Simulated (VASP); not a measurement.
A run of VASP 6.6.1 is set up as follows.

INCAR

```
SYSTEM = B31N32
PREC     = Accurate       ! precision mode
ENCUT    = 520            ! plane-wave cutoff, eV
EDIFF    = 1E-6           ! SCF threshold, eV
ISMEAR   = -1             ! smearing method
SIGMA    = 0.05           ! smearing width, eV
LREAL    = Auto         
LASPH    = .True.         ! aspherical terms in the spheres
NELM     = 80             ! most SCF steps
ALGO     = Normal         ! electronic algorithm
ISIF     = 2              ! what is computed and relaxed
LWAVE    = .False.        ! write WAVECAR
LCHARG   = .True.         ! write CHGCAR
GGA      = PS             ! functional
LELF     = .True.         ! ELF
LVHAR    = .True.       
NBANDS   = 164            ! bands
NELECT   = 256.0        
ISYM     = 0
```

File KPOINTS:

```
Automatic mesh
0
Gamma
  1 1 1
  0.25 0.25 0.25
```

The input POSCAR:

```
B31N32
1.0
    7.2115910000      0.0000000000      0.0000000000
    0.0000000000      7.2115910000      0.0000000000
    0.0000000000      0.0000000000      7.2115910000
B N
31 32
Direct
    0.0001410000      0.9997750000      0.9992770000
    0.0000590000      0.9996900000      0.4994960000
    0.0000580000      0.4999940000      0.9991930000
    0.0001320000      0.4997630000      0.4992650000
    0.5003610000      0.9996900000      0.9991930000
    0.5001280000      0.9997680000      0.4992650000
    0.5001290000      0.4997630000      0.9992700000
    0.2510360000      0.2506690000      0.9997120000
    0.2547650000      0.2543990000      0.5041830000
    0.2508860000      0.7490200000      0.9989670000
    0.2543060000      0.7455620000      0.4946230000
    0.7493870000      0.2505200000      0.9989660000
    0.7459280000      0.2539410000      0.4946230000
    0.7492770000      0.7489100000      0.9993330000
    0.7453710000      0.7450050000      0.5035950000
    0.2510360000      0.0002090000      0.2501720000
    0.2508860000      0.9994640000      0.7485230000
    0.2547650000      0.5046810000      0.2539020000
    0.2543070000      0.4951200000      0.7450640000
    0.7493860000      0.9994650000      0.2500220000
    0.7492770000      0.9998310000      0.7484130000
    0.7459280000      0.4951210000      0.2534440000
    0.7453710000      0.5040920000      0.7445080000
    0.0005760000      0.2506700000      0.2501720000
    0.9998310000      0.2505190000      0.7485230000
    0.9998300000      0.7490210000      0.2500220000
    0.0001970000      0.7489100000      0.7484120000
    0.5050470000      0.2544000000      0.2539020000
    0.4954870000      0.2539410000      0.7450650000
    0.4954870000      0.7455620000      0.2534430000
    0.5044580000      0.7450050000      0.7445070000
    0.1256970000      0.1253310000      0.1248330000
    0.1232670000      0.1228990000      0.6246340000
    0.1232670000      0.6251320000      0.1224030000
    0.1255460000      0.6245990000      0.6241030000
    0.6254990000      0.1229000000      0.1224020000
    0.6249670000      0.1251810000      0.6241020000
    0.6249670000      0.6246000000      0.1246820000
    0.6352270000      0.6348600000      0.6343620000
    0.3761110000      0.3757430000      0.1248900000
    0.3653570000      0.3649880000      0.6348980000
    0.3753450000      0.8771840000      0.1224270000
    0.3757890000      0.8749260000      0.6240360000
    0.8775510000      0.3749790000      0.1224280000
    0.8752910000      0.3754220000      0.6240360000
    0.8752280000      0.8748630000      0.1246330000
    0.8772720000      0.8769040000      0.6245510000
    0.3761100000      0.1253870000      0.3752460000
    0.3753450000      0.1229250000      0.8766860000
    0.3653560000      0.6353950000      0.3644910000
    0.3757890000      0.6245340000      0.8744280000
    0.8775510000      0.1229250000      0.3744800000
    0.8752290000      0.1251300000      0.8743650000
    0.8752910000      0.6245340000      0.3749250000
    0.8772720000      0.6250490000      0.8764080000
    0.1257530000      0.3757440000      0.3752460000
    0.1232920000      0.3749780000      0.8766870000
    0.1232920000      0.8771840000      0.3744800000
    0.1254980000      0.8748610000      0.8743640000
    0.6357610000      0.3649900000      0.3644930000
    0.6249010000      0.3754220000      0.8744280000
    0.6249010000      0.8749250000      0.3749240000
    0.6254170000      0.8769050000      0.8764070000
```

Potentials or basis: VASP PAW PBE potentials, release 64 (B, N).

Run with:

```bash
$ cat potpaw_PBE.64/B/POTCAR potpaw_PBE.64/N/POTCAR > POTCAR
$ mpirun -np 1 vasp_std > vasp.out
```

(1) What does it give for the largest force?

Answers

(1) 0.117 eV/Å.

Caveat: the cell carries a net charge on a neutralising background, which shifts energy and pressure; the PAW data sets were made with another functional, which shifts forces and pressure a little.

The PBEsol single point behind this (63 atoms in its input) took 11 min on one MPI rank of Intel Xeon Platinum 8375C (Ice Lake). The host was shared with other jobs, which can slow a run.
